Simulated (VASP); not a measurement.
# CaO (Fm-3m) in VASP: further runs

CaO is run at these levels: PBE; tasks: single point.

Everything below comes from runs of VASP 6.6.1. Logs are shortened: lines on timing, memory, paths and dates and some standing lists are left out, and cuts for length are marked.

**1. The cell of the first run**

Symmetry: Fm-3m, No. 225, cubic system. The conventional cell has a = 4.831 Å, b = 4.831 Å, c = 4.831 Å, α = 90.00°, β = 90.00°, γ = 90.00°. Within 3.2 Å of Ca (site symmetry m-3m) lie 6 O at 2.42 Å. O (site symmetry m-3m) has 6 Ca at 2.42 Å within 3.2 Å.

**2. Single point, PBE**

Input file INCAR:

```
PREC     = Accurate       # precision mode
ENCUT    = 600            # plane-wave cutoff, eV
EDIFF    = 1E-6           # SCF threshold, eV
ISMEAR   = 0              # smearing method
SIGMA    = 0.1            # smearing width, eV
LREAL    = False          # projectors in reciprocal space
LASPH    = True           # aspherical terms in the spheres
NELM     = 120            # most SCF steps
ALGO     = Normal         # electronic algorithm
ISIF     = 2              # what is computed and relaxed
LWAVE    = False          # write WAVECAR
LCHARG   = True           # write CHGCAR
GGA      = PE             # functional
LELF     = True           # ELF
LVHAR    = True         
NBANDS   = 24             # bands
GGA_COMPAT= False
```

Input file KPOINTS:

```
Automatic mesh
0
Gamma
  6 6 4
```

Input file POSCAR:

```
CaO
1.0
    3.4158420874      0.0000000000      0.0000000000
    0.0000000000      3.4158420874      0.0000000000
    0.0000000000      0.0000000000      4.8307302270
Ca O
2 2
Direct
    0.0000000000      0.0000000000      0.0000000000
    0.5000000000      0.5000000000      0.5000000000
    0.5000000000      0.5000000000      0.0000000000
    0.0000000000      0.0000000000      0.5000000000
```

Potentials or basis: VASP PAW PBE potentials, release 64 (Ca_sv, O).

The run is started by

```bash
cat potpaw_PBE.64/Ca_sv/POTCAR potpaw_PBE.64/O/POTCAR > POTCAR
mpirun -np 1 vasp_std > vasp.out
```

OUTCAR:

```text
PREC = Accurate
   ENCUT = 600
   EDIFF = 1E-6
   ISMEAR = 0
   LREAL = False
   LASPH = True
   NELM = 120
   ISIF = 2
   GGA = PE

 ion  position               nearest neighbor table
   1  0.000  0.000  0.000-   3 2.42   3 2.42   3 2.42   3 2.42   4 2.42   4 2.42
   2  0.500  0.500  0.500-   4 2.42   4 2.42   4 2.42   4 2.42   3 2.42   3 2.42
   3  0.500  0.500  0.000-   1 2.42   1 2.42   1 2.42   1 2.42   2 2.42   2 2.42
   4  0.000  0.000  0.500-   2 2.42   2 2.42   2 2.42   2 2.42   1 2.42   1 2.42

  LATTYP: Found a simple tetragonal cell.
 ALAT       =     3.4158420874
 C/A-ratio  =     1.4142135682

  Lattice vectors:

 A1 = (   3.4158420874,   0.0000000000,   0.0000000000)
 A2 = (   0.0000000000,   3.4158420874,   0.0000000000)
 A3 = (   0.0000000000,   0.0000000000,   4.8307302270)

Analysis of symmetry for initial positions (statically):
=====================================================================
 Subroutine PRICEL returns following result:

  LATTYP: Found a face centered cubic cell.
 ALAT       =     4.8307302170

  Lattice vectors:

 A1 = (  -1.7079210437,  -1.7079210437,  -2.4153651135)
 A2 = (   1.7079210437,  -1.7079210437,  -2.4153651135)
 A3 = (   0.0000000000,  -3.4158420874,   0.0000000000)

   2 primitive cells build up your supercell.

 Routine SETGRP: Setting up the symmetry group for a
 simple tetragonal supercell.

 Subroutine GETGRP returns: Found 16 space group operations
 (whereof 16 operations were pure point group operations)
 out of a pool of 16 trial point group operations.

The static configuration has the point symmetry D_4h.

Analysis of symmetry for dynamics (positions and initial velocities):
=====================================================================
 Subroutine PRICEL returns following result:

  LATTYP: Found a face centered cubic cell.
 ALAT       =     4.8307302170

  Lattice vectors:

 A1 = (  -1.7079210437,  -1.7079210437,  -2.4153651135)
 A2 = (   1.7079210437,  -1.7079210437,  -2.4153651135)
 A3 = (   0.0000000000,  -3.4158420874,   0.0000000000)

   2 primitive cells build up your supercell.

 Routine SETGRP: Setting up the symmetry group for a
 simple tetragonal supercell.

 Subroutine GETGRP returns: Found 16 space group operations
 (whereof 16 operations were pure point group operations)
 out of a pool of 16 trial point group operations.

The dynamic configuration has the point symmetry D_4h.

 Subroutine INISYM returns: Found 16 space group operations
 (whereof 16 operations are pure point group operations),
 and found     2 'primitive' translations

----------------------------------------------------------------------------------------

                                     Primitive cell

  volume of cell :      28.1824

  direct lattice vectors                    reciprocal lattice vectors
    -1.707921044 -1.707921044 -2.415365114    -0.292753580  0.000000000 -0.207008041
     1.707921044 -1.707921044 -2.415365114     0.292753580  0.000000000 -0.207008041
     0.000000000 -3.415842087  0.000000000     0.000000000 -0.292753580  0.207008041

  length of vectors
     3.415842094  3.415842094  3.415842087     0.358548445  0.358548445  0.358548445

  position of ions in fractional coordinates (direct lattice)
     0.000000000  0.000000000  0.000000000
     0.500000000  0.500000000  0.500000000

  ion indices of the primitive-cell ions
   primitive index   ion index
                 1           1
                 2           4

----------------------------------------------------------------------------------------

 KPOINTS: Automatic mesh

Automatic generation of k-mesh.
 Grid dimensions read from file:
 generate k-points for:    6    6    4

 Generating k-lattice:

  Cartesian coordinates                     Fractional coordinates (reciprocal lattice)
     0.048792263  0.000000000  0.000000000     0.166666667  0.000000000  0.000000000
     0.000000000  0.048792263  0.000000000     0.000000000  0.166666667  0.000000000
     0.000000000  0.000000000  0.051752010     0.000000000  0.000000000  0.250000000

  Length of vectors
     0.048792263  0.048792263  0.051752010

  Shift w.r.t. Gamma in fractional coordinates (k-lattice)
     0.000000000  0.000000000  0.000000000

 Subroutine IBZKPT returns following result:
 ===========================================

 Found     30 irreducible k-points:

 Following reciprocal coordinates:
            Coordinates               Weight
  0.000000  0.000000  0.000000      1.000000
  0.166667  0.000000  0.000000      4.000000
  0.333333  0.000000  0.000000      4.000000
  0.500000  0.000000  0.000000      2.000000
  0.166667  0.166667  0.000000      4.000000
  0.333333  0.166667  0.000000      8.000000
[... 16 lines left out ...]
  0.333333  0.000000  0.500000      4.000000
  0.500000  0.000000  0.500000      2.000000
 [... further k-points ...]
   k-points           NKPTS =     30   k-points in BZ     NKDIM =     30   number of bands    NBANDS=     24
   number of dos      NEDOS =    301   number of ions     NIONS =      4
   total plane-waves  NPLWV =  31360
   dimension x,y,z NGX =    28 NGY =   28 NGZ =   40
   dimension x,y,z NGXF=    56 NGYF=   56 NGZF=   80
   ions per type =               2   2
   NGX,Y,Z   is equivalent  to a cutoff of  13.63, 13.63, 13.77 a.u.
   NGXF,Y,Z  is equivalent  to a cutoff of  27.25, 27.25, 27.53 a.u.
 SYSTEM =  unknown system
   PREC   = accura    normal or accurate (medium, high low for compatibility)
   ISTART =      0    job   : 0-new  1-cont  2-samecut
   ICHARG =      2    charge: 1-file 2-atom 10-const
   ISPIN  =      1    spin polarized calculation?
   LNONCOLLINEAR =      F non collinear calculations
   LSORBIT =      F    spin-orbit coupling
   LASPH  =      T    aspherical Exc in radial PAW
   ENCUT  =  600.0 eV  44.10 Ry    6.64 a.u.   6.82  6.82  9.65*2*pi/ulx,y,z
   NELM   =    120;   NELMIN=  2; NELMDL= -5     # of ELM steps
   EDIFF  = 0.1E-05   stopping-criterion for ELM
   LREAL  =      F    real-space projection
   EDIFFG = 0.1E-04   stopping-criterion for IOM
   NSW    =      0    number of steps for IOM
   IBRION =     -1    ionic relax: 0-MD 1-quasi-New 2-CG
   NFREE  =      0    steps in history (QN), initial steepest desc. (CG)
   ISIF   =      2    stress and relaxation
   ISYM   =      2    0-nonsym 1-usesym 2-fastsym
   POTIM  = 0.5000    time-step for ionic-motion
   TEBEG  =    0.0;   TEEND  =   0.0 temperature during run
   PSTRESS=    0.0 pullay stress
   NELECT =      32.0000    total number of electrons
   NUPDOWN=      -1.0000    fix difference up-down
   EMIN   =  10.00;   EMAX   =-10.00  energy-range for DOS
   EFERMI =   0.00;   METHOD = LEGACY
   ISMEAR =     0;   SIGMA  =   0.10  broadening in eV -4-tet -1-fermi 0-gaus
   EFERMI_NEDOS =   21; number of points for ismear=-14 and -15
   IALGO  =     38    algorithm
   IMIX   =      4    mixing-type and parameters
     AMIX     =   0.40;   BMIX     =  1.00
     AMIX_MAG =   1.60;   BMIX_MAG =  1.00
  volume/ion in A,a.u.               =      14.09        95.09
  Fermi-wavevector in a.u.,A,eV,Ry     =   1.355570  2.561656 25.001668  1.837571
  Thomas-Fermi vector in A             =   2.482647
   LORBIT       =      0    0 simple, 1 ext, 2 COOP (PROOUT), +10 PAW based schemes
   GGA     = PE    functional components
   LHFCALC =     F    Hartree Fock is set to
   AEXX    =    0.0000 exact exchange contribution
   IVDW    =     0    specifies the selected vdW correction
   LEPSILON=     F    determine dielectric tensor
   LRPA    =     F    only Hartree local field effects (RPA)
 non-spin polarized calculation
 Gauss-broadening in eV      SIGMA  =   0.10
  energy-cutoff  :      600.00
  volume of cell :       56.36
 maximum number of plane-waves:      1920
 NGX is ok and might be reduce to    28

 number of electron      31.9999989 magnetization

 Free energy of the ion-electron system (eV)
  ---------------------------------------------------
  ext. energy  EPLUGINS =         0.00000000
  ---------------------------------------------------
  free energy    TOTEN  =       -25.61492799 eV

  energy without entropy =      -25.61492799  energy(sigma->0) =      -25.61492799

 E-fermi :   2.8346     XC(G=0): -10.4019

 val. band max:        2.2631275822   @ k =   0.0000   0.0000   0.0000
 cond. band min:       5.9036376278   @ k =   0.5000   0.5000   0.0000
 fundamental gap:      3.6405100456
 Fermi energy:         2.8345919478

 k-point     1 :       0.0000    0.0000    0.0000
  band No.  band energies     occupation
      1     -35.4350      2.00000
      2     -35.3102      2.00000
      3     -16.7809      2.00000
      4     -16.4262      2.00000
      5     -16.4262      2.00000
      6     -16.2098      2.00000
[... 16 lines left out ...]
     23       9.9296      0.00000
     24      10.1958      0.00000

 k-point     2 :       0.1667    0.0000    0.0000
  band No.  band energies     occupation
      1     -35.4185      2.00000
      2     -35.3103      2.00000
      3     -16.7350      2.00000
      4     -16.5889      2.00000
      5     -16.4232      2.00000
      6     -16.3984      2.00000
[... 16 lines left out ...]
     23      10.4795      0.00000
     24      10.5030      0.00000

 k-point     3 :       0.3333    0.0000    0.0000
  band No.  band energies     occupation
      1     -35.3794      2.00000
      2     -35.3167      2.00000
      3     -16.8705      2.00000
      4     -16.7908      2.00000
      5     -16.6144      2.00000
      6     -16.3315      2.00000
[... 16 lines left out ...]
     23      10.7985      0.00000
     24      10.8771      0.00000
[... 514 lines left out ...]
 k-point    23 :       0.3333    0.0000    0.5000
  band No.  band energies     occupation
      1     -35.3471      2.00000
      2     -35.3471      2.00000
      3     -17.1316      2.00000
      4     -17.1316      2.00000
      5     -16.2758      2.00000
      6     -16.2758      2.00000
[... 16 lines left out ...]
     23      10.6655      0.00000
     24      10.6655      0.00000

 k-point    24 :       0.5000    0.0000    0.5000
  band No.  band energies     occupation
      1     -35.3388      2.00000
      2     -35.3388      2.00000
      3     -17.2590      2.00000
      4     -17.2590      2.00000
      5     -16.2616      2.00000
      6     -16.2616      2.00000
[... 16 lines left out ...]
     23      10.6527      0.00000
     24      10.6527      0.00000

 [... further k-points ...]

------------------------ aborting loop because EDIFF is reached ----------------------------------------

  FORCE on cell =-STRESS in cart. coord.  units (eV):
  Direction    XX          YY          ZZ          XY          YZ          ZX
  --------------------------------------------------------------------------------------
  -------------------------------------------------------------------------------------
  Total        0.1610090      0.1610090      0.1621787      0.0000000      0.0000000      0.0000000
  in kB        4.5766994      4.5766994      4.6099491      0.0000000      0.0000000      0.0000000
  external PRESSURE =       4.5877827 kB  Pullay stress =       0.0000000 kB

 VOLUME and BASIS-vectors are now :
 -----------------------------------------------------------------------------
  energy-cutoff  :      600.00
  volume of cell :       56.36
      direct lattice vectors                 reciprocal lattice vectors
     3.415842087  0.000000000  0.000000000     0.292753580  0.000000000  0.000000000
     0.000000000  3.415842087  0.000000000     0.000000000  0.292753580  0.000000000
     0.000000000  0.000000000  4.830730227     0.000000000  0.000000000  0.207008041

 POSITION                                       TOTAL-FORCE (eV/Angst)
 -----------------------------------------------------------------------------------
      0.00000      0.00000      0.00000        -0.000000     -0.000000      0.000000
      1.70792      1.70792      2.41537         0.000000      0.000000      0.000000
      1.70792      1.70792      0.00000         0.000000      0.000000     -0.000000
      0.00000      0.00000      2.41537        -0.000000     -0.000000      0.000000
 -----------------------------------------------------------------------------------
    total drift:                                0.000000      0.000000      0.000000

  FREE ENERGIE OF THE ION-ELECTRON SYSTEM (eV)
  ---------------------------------------------------
  free  energy   TOTEN  =       -25.6149279946 eV

  energy  without entropy=      -25.6149279946  energy(sigma->0) =      -25.61492799
```

Run time: 55 s. Hardware: 1 thread of Intel Xeon 8481C, shared host; peak memory 0.19 GiB.

What came out:

- Free energy: -25.6149 eV
- Pressure: 0.5 GPa
- Band gap on the k mesh: 3.64 eV

Levels at points of the mesh, in eV from the valence-band top:
| k point | band 13 | band 14 | band 15 | band 16 | band 17 | band 18 | band 19 | band 20 |
| --- | --- | --- | --- | --- | --- | --- | --- | --- |
| (0.00, 0.00, 0.00) | -0.38 | 0.00 | 0.00 | 0.00 | 3.64 | 4.59 | 6.19 | 6.19 |
| (0.50, 0.00, 0.00) | -1.08 | -1.08 | -0.84 | -0.84 | 6.44 | 6.44 | 7.18 | 7.18 |
| (0.50, 0.50, 0.00) | -0.38 | -0.38 | -0.38 | -0.38 | 3.64 | 3.64 | 7.93 | 7.93 |
| (0.00, 0.00, 0.50) | -0.30 | -0.30 | -0.30 | -0.30 | 4.69 | 4.69 | 6.49 | 6.49 |
| (0.50, 0.00, 0.50) | -1.17 | -1.17 | -1.17 | -1.17 | 6.98 | 6.98 | 8.27 | 8.27 |
| (0.50, 0.50, 0.50) | -1.06 | -1.06 | -1.06 | -1.06 | 6.27 | 6.27 | 6.27 | 6.27 |

A k mesh can miss the band edges.

**3. Single point, PBE**

Input file INCAR:

```
SYSTEM = CaO
PREC     = Accurate       ! precision mode
ENCUT    = 600            ! plane-wave cutoff, eV
EDIFF    = 1E-6           ! SCF threshold, eV
ISMEAR   = 0              ! smearing method
SIGMA    = 0.02           ! smearing width, eV
LREAL    = .FALSE.        ! projectors in reciprocal space
LASPH    = .TRUE.         ! aspherical terms in the spheres
NELM     = 120            ! most SCF steps
ALGO     = Normal         ! electronic algorithm
ISIF     = 2              ! what is computed and relaxed
LWAVE    = .FALSE.        ! write WAVECAR
LCHARG   = .FALSE.        ! write CHGCAR
GGA      = PE             ! functional
NBANDS   = 24             ! bands
GGA_COMPAT= .FALSE.
```

Input file KPOINTS:

```
regular mesh
0
G
  8 8 6
  0 0 0
```

POSCAR is that of step 2.

Potentials or basis: VASP PAW PBE potentials, release 64 (Ca_sv, O).

The run is started by

```bash
cat potpaw_PBE.64/Ca_sv/POTCAR potpaw_PBE.64/O/POTCAR > POTCAR
mpirun -np 1 vasp_std > vasp.out
```

It took 100 s on 1 thread of Intel Xeon 8481C, shared host; peak memory 0.23 GiB.

It converged, with:

- Free energy: -25.6152 eV
- Pressure: 0.5 GPa
- Band gap on the k mesh: 3.64 eV

Levels at points of the mesh, in eV from the valence-band top:
```csv
k point,band 12,band 13,band 14,band 15,band 16,band 17,band 18,band 19,band 20,band 21
"(0.00, 0.00, 0.00)",-0.38,-0.38,0.00,0.00,0.00,3.64,4.59,6.19,6.19,6.19
"(0.50, 0.00, 0.00)",-2.04,-1.08,-1.08,-0.84,-0.84,6.44,6.44,7.18,7.18,7.78
"(0.50, 0.50, 0.00)",-1.31,-0.38,-0.38,-0.38,-0.38,3.64,3.64,7.93,7.93,8.81
"(0.00, 0.00, 0.50)",-1.66,-0.30,-0.30,-0.30,-0.30,4.69,4.69,6.49,6.49,7.99
"(0.50, 0.00, 0.50)",-2.60,-1.17,-1.17,-1.17,-1.17,6.98,6.98,8.27,8.27,8.27
"(0.50, 0.50, 0.50)",-1.26,-1.06,-1.06,-1.06,-1.06,6.27,6.27,6.27,6.27,8.28
```

A k mesh can miss the band edges.

[end of part 1 of 2]
